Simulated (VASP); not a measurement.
# Al2GaP3 (Cmmm) in VASP: further runs

Runs on Al2GaP3. Level: PBE. Tasks: single point.

All numbers are computed with VASP 6.6.1; they aren't measurements. Logs are shortened: lines on timing, memory, paths and dates and some standing lists are left out, and cuts for length are marked.

## 1. The cell of the first run

It takes space group Cmmm (No. 65, orthorhombic). The conventional cell has a = 6.937 Å, b = 9.305 Å, c = 3.473 Å, α = 90.00°, β = 90.00°, γ = 90.00°. Within 3.2 Å of Al (site symmetry 2/m) lie 4 P at 2.46 Å and 2 Ga at 2.90 Å. Ga (site symmetry mmm) has 4 P at 2.83 Å and 4 Al at 2.90 Å and 2 Ga at 3.47 Å within 3.7 Å. Within 3.2 Å of P (site symmetry m2m) lie 1 P at 2.42 Å and 4 Al at 2.46 Å and 2 Ga at 2.83 Å. P (site symmetry mmm) has 2 P at 2.42 Å within 3.2 Å.

The cell was generated, and may not be a known phase.

## 2. Single point, PBE

File INCAR:

```
  PREC = Accurate
  ENCUT = 500
  EDIFF = 1E-6
  ISMEAR = 0
  SIGMA = 0.2
  LREAL = F
  LASPH = T
  NELM = 120
  ALGO = Normal
  ISIF = 2
  LWAVE = F
  LCHARG = F
  GGA = PE
  NBANDS = 26
  GGA_COMPAT = F
```

File KPOINTS:

```
regular mesh
0
Gamma
  3 3 4
```

File POSCAR:

```
Al2GaP3
1.0
    3.4683291156     -4.6527205953      0.0000000000
    3.4683291156      4.6527205953      0.0000000000
    0.0000000000      0.0000000000      3.4730234208
Al Ga P
2 1 3
Direct
    0.0000000000      0.5000000000      0.5000000000
    0.5000000000      0.0000000000      0.5000000000
    0.5000000000      0.5000000000      0.5000000000
    0.2602416631      0.7397583369      0.0000000000
    0.7397583369      0.2602416631      0.0000000000
    0.0000000000      0.0000000000      0.0000000000
```

Potentials or basis: VASP PAW PBE potentials, release 64 (Al, Ga_d, P).

Command:

```
> cat potpaw_PBE.64/Al/POTCAR potpaw_PBE.64/Ga_d/POTCAR potpaw_PBE.64/P/POTCAR > POTCAR
> mpirun -np 1 vasp_std > vasp.out
```

OUTCAR:

```text
PREC = Accurate
   ENCUT = 500
   EDIFF = 1E-6
   ISMEAR = 0
   LREAL = F
   LASPH = T
   NELM = 120
   ISIF = 2
   GGA = PE

 ion  position               nearest neighbor table
   1  0.000  0.500  0.500-   4 2.46   5 2.46   4 2.46   5 2.46   3 2.90   3 2.90
   2  0.500  0.000  0.500-   4 2.46   5 2.46   4 2.46   5 2.46   3 2.90   3 2.90
   3  0.500  0.500  0.500-   4 2.83   5 2.83   4 2.83   5 2.83   1 2.90   2 2.90   2 2.90   1 2.90

   4  0.260  0.740  0.000-   6 2.42   2 2.46   1 2.46   1 2.46   2 2.46   3 2.83   3 2.83
   5  0.740  0.260  0.000-   6 2.42   2 2.46   1 2.46   1 2.46   2 2.46   3 2.83   3 2.83
   6  0.000  0.000  0.000-   4 2.42   5 2.42

  LATTYP: Found a base centered orthorhombic cell.
 ALAT       =     6.9366582312
 B/A-ratio  =     1.3414876271
 C/A-ratio  =     0.5006767387

  Lattice vectors:

 A1 = (   3.4683291156,  -4.6527205953,   0.0000000000)
 A2 = (   3.4683291156,   4.6527205953,   0.0000000000)
 A3 = (   0.0000000000,   0.0000000000,   3.4730234208)

Analysis of symmetry for initial positions (statically):
=====================================================================
 Subroutine PRICEL returns:
 Original cell was already a primitive cell.

 Routine SETGRP: Setting up the symmetry group for a
 base centered orthorhombic supercell.

 Subroutine GETGRP returns: Found  8 space group operations
 (whereof  8 operations were pure point group operations)
 out of a pool of  8 trial point group operations.

The static configuration has the point symmetry D_2h.

Analysis of symmetry for dynamics (positions and initial velocities):
=====================================================================
 Subroutine PRICEL returns:
 Original cell was already a primitive cell.

 Routine SETGRP: Setting up the symmetry group for a
 base centered orthorhombic supercell.

 Subroutine GETGRP returns: Found  8 space group operations
 (whereof  8 operations were pure point group operations)
 out of a pool of  8 trial point group operations.

The dynamic configuration has the point symmetry D_2h.

 Subroutine INISYM returns: Found  8 space group operations
 (whereof  8 operations are pure point group operations),
 and found     1 'primitive' translations

----------------------------------------------------------------------------------------

                                     Primitive cell

  volume of cell :     112.0895

  direct lattice vectors                    reciprocal lattice vectors
     3.468329116 -4.652720595  0.000000000     0.144161636 -0.107464007  0.000000000
     3.468329116  4.652720595  0.000000000     0.144161636  0.107464007  0.000000000
     0.000000000  0.000000000  3.473023421     0.000000000  0.000000000  0.287933561

  length of vectors
     5.803198755  5.803198755  3.473023421     0.179808482  0.179808482  0.287933561

  position of ions in fractional coordinates (direct lattice)
     1.000000000  0.500000000  0.500000000
     0.500000000  1.000000000  0.500000000
     0.500000000  0.500000000  0.500000000
     0.260241663  0.739758337  0.000000000
     0.739758337  0.260241663  0.000000000
     0.000000000  0.000000000  0.000000000

  ion indices of the primitive-cell ions
   primitive index   ion index
                 1           1
                 2           2
                 3           3
                 4           4
                 5           5
                 6           6

----------------------------------------------------------------------------------------

 KPOINTS: regular mesh

Automatic generation of k-mesh.
 Grid dimensions read from file:
 generate k-points for:    3    3    4

 Generating k-lattice:

  Cartesian coordinates                     Fractional coordinates (reciprocal lattice)
     0.048053879 -0.035821336  0.000000000     0.333333333 -0.000000000  0.000000000
     0.048053879  0.035821336  0.000000000    -0.000000000  0.333333333  0.000000000
     0.000000000  0.000000000  0.071983390     0.000000000  0.000000000  0.250000000

  Length of vectors
     0.059936161  0.059936161  0.071983390

  Shift w.r.t. Gamma in fractional coordinates (k-lattice)
     0.000000000  0.000000000  0.000000000

 Subroutine IBZKPT returns following result:
 ===========================================

 Found     12 irreducible k-points:

 Following reciprocal coordinates:
            Coordinates               Weight
  0.000000  0.000000  0.000000      1.000000
  0.333333  0.000000  0.000000      4.000000
  0.333333  0.333333  0.000000      2.000000
 -0.333333  0.333333  0.000000      2.000000
  0.000000  0.000000  0.250000      2.000000
  0.333333  0.000000  0.250000      8.000000
  0.333333  0.333333  0.250000      4.000000
 -0.333333  0.333333  0.250000      4.000000
  0.000000  0.000000  0.500000      1.000000
  0.333333  0.000000  0.500000      4.000000
  0.333333  0.333333  0.500000      2.000000
 -0.333333  0.333333  0.500000      2.000000
   k-points           NKPTS =     12   k-points in BZ     NKDIM =     12   number of bands    NBANDS=     26
   number of dos      NEDOS =    301   number of ions     NIONS =      6
   total plane-waves  NPLWV =  49392
   dimension x,y,z NGX =    42 NGY =   42 NGZ =   28
   dimension x,y,z NGXF=    84 NGYF=   84 NGZF=   56
   ions per type =               2   1   3
   NGX,Y,Z   is equivalent  to a cutoff of  12.03, 12.03, 13.40 a.u.
   NGXF,Y,Z  is equivalent  to a cutoff of  24.06, 24.06, 26.81 a.u.
 SYSTEM =  unknown system
   PREC   = accura    normal or accurate (medium, high low for compatibility)
   ISTART =      0    job   : 0-new  1-cont  2-samecut
   ICHARG =      2    charge: 1-file 2-atom 10-const
   ISPIN  =      1    spin polarized calculation?
   LNONCOLLINEAR =      F non collinear calculations
   LSORBIT =      F    spin-orbit coupling
   LASPH  =      T    aspherical Exc in radial PAW
   ENCUT  =  500.0 eV  36.75 Ry    6.06 a.u.  10.58 10.58  6.33*2*pi/ulx,y,z
   NELM   =    120;   NELMIN=  2; NELMDL= -5     # of ELM steps
   EDIFF  = 0.1E-05   stopping-criterion for ELM
   LREAL  =      F    real-space projection
   EDIFFG = 0.1E-04   stopping-criterion for IOM
   NSW    =      0    number of steps for IOM
   IBRION =     -1    ionic relax: 0-MD 1-quasi-New 2-CG
   NFREE  =      0    steps in history (QN), initial steepest desc. (CG)
   ISIF   =      2    stress and relaxation
   ISYM   =      2    0-nonsym 1-usesym 2-fastsym
   POTIM  = 0.5000    time-step for ionic-motion
   TEBEG  =    0.0;   TEEND  =   0.0 temperature during run
   PSTRESS=    0.0 pullay stress
   NELECT =      34.0000    total number of electrons
   NUPDOWN=      -1.0000    fix difference up-down
   EMIN   =  10.00;   EMAX   =-10.00  energy-range for DOS
   EFERMI =   0.00;   METHOD = LEGACY
   ISMEAR =     0;   SIGMA  =   0.20  broadening in eV -4-tet -1-fermi 0-gaus
   EFERMI_NEDOS =   21; number of points for ismear=-14 and -15
   IALGO  =     38    algorithm
   IMIX   =      4    mixing-type and parameters
     AMIX     =   0.40;   BMIX     =  1.00
     AMIX_MAG =   1.60;   BMIX_MAG =  1.00
  volume/ion in A,a.u.               =      18.68       126.07
  Fermi-wavevector in a.u.,A,eV,Ry     =   1.099967  2.078635 16.462048  1.209926
  Thomas-Fermi vector in A             =   2.236370
   LORBIT       =      0    0 simple, 1 ext, 2 COOP (PROOUT), +10 PAW based schemes
   GGA     = PE    functional components
   LHFCALC =     F    Hartree Fock is set to
   AEXX    =    0.0000 exact exchange contribution
   IVDW    =     0    specifies the selected vdW correction
   LEPSILON=     F    determine dielectric tensor
   LRPA    =     F    only Hartree local field effects (RPA)
 non-spin polarized calculation
 Gauss-broadening in eV      SIGMA  =   0.20
  energy-cutoff  :      500.00
  volume of cell :      112.09
 maximum number of plane-waves:      2868
 NGX is ok and might be reduce to    42
   NGX = 21   NGY = 21   NGZ = 13

 number of electron      33.9999981 magnetization

 Free energy of the ion-electron system (eV)
  ---------------------------------------------------
  ext. energy  EPLUGINS =         0.00000000
  ---------------------------------------------------
  free energy    TOTEN  =       -25.34434494 eV

  energy without entropy =      -25.30363431  energy(sigma->0) =      -25.32398962

 E-fermi :   6.2046     XC(G=0): -10.0478

 val. band max:        6.1306337423   @ k =  -0.3333   0.3333   0.5000
 cond. band min:       6.3035077789   @ k =   0.3333   0.0000   0.5000
 fundamental gap:      0.1728740366
 Fermi energy:         6.2046483484

 k-point     1 :       0.0000    0.0000    0.0000
  band No.  band energies     occupation
      1      -8.5555      2.00000
      2      -8.5335      2.00000
      3      -8.5294      2.00000
      4      -8.5032      2.00000
      5      -8.4735      2.00000
      6      -7.1984      2.00000
[... 18 lines left out ...]
     25      11.7035      0.00000
     26      11.9483      0.00000

 k-point     2 :       0.3333    0.0000    0.0000
  band No.  band energies     occupation
      1      -8.5501      2.00000
      2      -8.5325      2.00000
      3      -8.5279      2.00000
      4      -8.5033      2.00000
      5      -8.4735      2.00000
      6      -6.8510      2.00000
[... 18 lines left out ...]
     25      11.3247      0.00000
     26      11.7482      0.00000

 k-point     3 :       0.3333    0.3333    0.0000
  band No.  band energies     occupation
      1      -8.5463      2.00000
      2      -8.5303      2.00000
      3      -8.5294      2.00000
      4      -8.5034      2.00000
      5      -8.4736      2.00000
      6      -6.3452      2.00000
[... 224 lines left out ...]
 k-point    11 :       0.3333    0.3333    0.5000
  band No.  band energies     occupation
      1      -8.5691      2.00000
      2      -8.5243      2.00000
      3      -8.5164      2.00000
      4      -8.4997      2.00000
      5      -8.4699      2.00000
      6      -5.1098      2.00000
[... 18 lines left out ...]
     25      10.9558      0.00000
     26      11.6852      0.00000

 k-point    12 :      -0.3333    0.3333    0.5000
  band No.  band energies     occupation
      1      -8.5697      2.00000
      2      -8.5242      2.00000
      3      -8.5164      2.00000
      4      -8.4994      2.00000
      5      -8.4700      2.00000
      6      -5.2899      2.00000
[... 18 lines left out ...]
     25      10.6471      0.00000
     26      11.4649      0.00000

------------------------ aborting loop because EDIFF is reached ----------------------------------------

  FORCE on cell =-STRESS in cart. coord.  units (eV):
  Direction    XX          YY          ZZ          XY          YZ          ZX
  --------------------------------------------------------------------------------------
  -------------------------------------------------------------------------------------
  Total        0.0188726     -0.1816554     -0.2011401      0.0000000      0.0000000      0.0000000
  in kB        0.2697594     -2.5965341     -2.8750430      0.0000000      0.0000000      0.0000000
  external PRESSURE =      -1.7339392 kB  Pullay stress =       0.0000000 kB

 VOLUME and BASIS-vectors are now :
 -----------------------------------------------------------------------------
  energy-cutoff  :      500.00
  volume of cell :      112.09
      direct lattice vectors                 reciprocal lattice vectors
     3.468329116 -4.652720595  0.000000000     0.144161636 -0.107464007  0.000000000
     3.468329116  4.652720595  0.000000000     0.144161636  0.107464007  0.000000000
     0.000000000  0.000000000  3.473023421     0.000000000  0.000000000  0.287933561

 POSITION                                       TOTAL-FORCE (eV/Angst)
 -----------------------------------------------------------------------------------
      1.73416      2.32636      1.73651         0.000000      0.000000      0.000000
      1.73416     -2.32636      1.73651         0.000000      0.000000      0.000000
      3.46833      0.00000      1.73651        -0.000000      0.000000      0.000000
      3.46833      2.23106      0.00000         0.000000      0.008430      0.000000
      3.46833     -2.23106      0.00000         0.000000     -0.008430      0.000000
      0.00000      0.00000      0.00000         0.000000      0.000000      0.000000
 -----------------------------------------------------------------------------------
    total drift:                                0.000000     -0.000000     -0.000000

  FREE ENERGIE OF THE ION-ELECTRON SYSTEM (eV)
  ---------------------------------------------------
  free  energy   TOTEN  =       -25.3443449371 eV

  energy  without entropy=      -25.3036343088  energy(sigma->0) =      -25.32398962
```

Wall time 82 s (1 thread of Intel Xeon 8481C, shared host); peak memory 0.22 GiB.

What came out:

```
Free energy            : -25.3443 eV
Pressure               : -0.2 GPa
Largest force          : 0.008 eV/Å
Band gap on the k mesh : zero (bands 17 and 18 overlap by 2.29 eV)
```

Forces in eV/Å, atoms in the order of the input:
```
Al   0.000  0.000  0.000
Al   0.000  0.000  0.000
Ga   0.000  0.000  0.000
P    0.000  0.008  0.000
P    0.000 -0.008  0.000
P    0.000  0.000  0.000
```

Stress tensor (GPa, compression positive):
```
 0.03  0.00  0.00
 0.00 -0.26  0.00
 0.00  0.00 -0.29
```

Caveat: the k points lie up to 0.45 Å⁻¹ apart, too coarse for converged energies and pressures of a metal.

## 3. Single point, PBE

File INCAR:

```
PREC = Accurate
ENCUT = 500
EDIFF = 1E-6
ISMEAR = 0
SIGMA = 0.2
LREAL = F
LASPH = T
NELM = 120
ALGO = Normal
ISIF = 2
LWAVE = F
LCHARG = F
GGA = PE
NBANDS = 26
GGA_COMPAT = F
```

File KPOINTS:

```
regular mesh
0
Gamma
  4 4 4
```

File POSCAR:

```
Al2GaP3
1.0
    2.5667068187     -5.4833633928      0.0000000000
    2.5667068187      5.4833633928      0.0000000000
    0.0000000000      0.0000000000      3.9800980949
Al Ga P
2 1 3
Direct
    0.3616808158      0.6383191842      0.5000000000
    0.6383191842      0.3616808158      0.5000000000
    0.0000000000      0.0000000000      0.0000000000
    0.5000000000      0.5000000000      0.0000000000
    0.1446320605      0.8553679395      0.5000000000
    0.8553679395      0.1446320605      0.5000000000
```

Potentials or basis: VASP PAW PBE potentials, release 64 (Al, Ga_d, P).

Command:

```
> cat potpaw_PBE.64/Al/POTCAR potpaw_PBE.64/Ga_d/POTCAR potpaw_PBE.64/P/POTCAR > POTCAR
> mpirun -np 1 vasp_std > vasp.out
```

Wall time 65 s (1 thread of Intel Xeon 8481C, shared host); peak memory 0.27 GiB.

The run converged. Its results:

* Free energy: -27.4676 eV
* Pressure: 0.0 GPa
* Largest force: 0.022 eV/Å
* Band gap on the k mesh: zero (bands 17 and 18 overlap by 0.88 eV)

Forces in eV/Å, atoms in the order of the input:
```
Al   0.000  0.013  0.000
Al   0.000 -0.013  0.000
Ga   0.000  0.000  0.000
P    0.000  0.000  0.000
P    0.000 -0.022  0.000
P    0.000  0.022  0.000
```

Stress tensor (GPa, compression positive):
```
 0.01  0.00  0.00
 0.00 -0.10  0.00
 0.00  0.00  0.04
```

Levels at points of the mesh, in eV from the Fermi level:
| k point | band 14 | band 15 | band 16 | band 17 | band 18 | band 19 | band 20 | band 21 |
| --- | --- | --- | --- | --- | --- | --- | --- | --- |
| (0.00, 0.00, 0.00) | -1.00 | -0.71 | -0.14 | 0.10 | 0.27 | 2.04 | 2.80 | 3.72 |
| (0.50, 0.00, 0.00) | -1.34 | -1.12 | -0.16 | -0.10 | 0.96 | 1.38 | 2.65 | 2.73 |
| (0.50, 0.50, 0.00) | -2.29 | -1.81 | -1.70 | -1.05 | -0.67 | 1.61 | 3.01 | 3.13 |
| (0.00, 0.00, 0.50) | -3.37 | -3.08 | -2.70 | -1.66 | -0.76 | 2.46 | 3.19 | 5.35 |
| (0.50, 0.00, 0.50) | -2.42 | -2.21 | -0.01 | 0.12 | 2.24 | 2.42 | 2.64 | 3.47 |
| (0.50, 0.50, 0.50) | -2.33 | -1.86 | -1.39 | -1.00 | 0.58 | 1.38 | 2.55 | 3.03 |

Caveat: the k points lie up to 0.39 Å⁻¹ apart, too coarse for converged energies and pressures of a metal.

The gap in the log of VASP goes by the Fermi energy; the results here count the filled bands.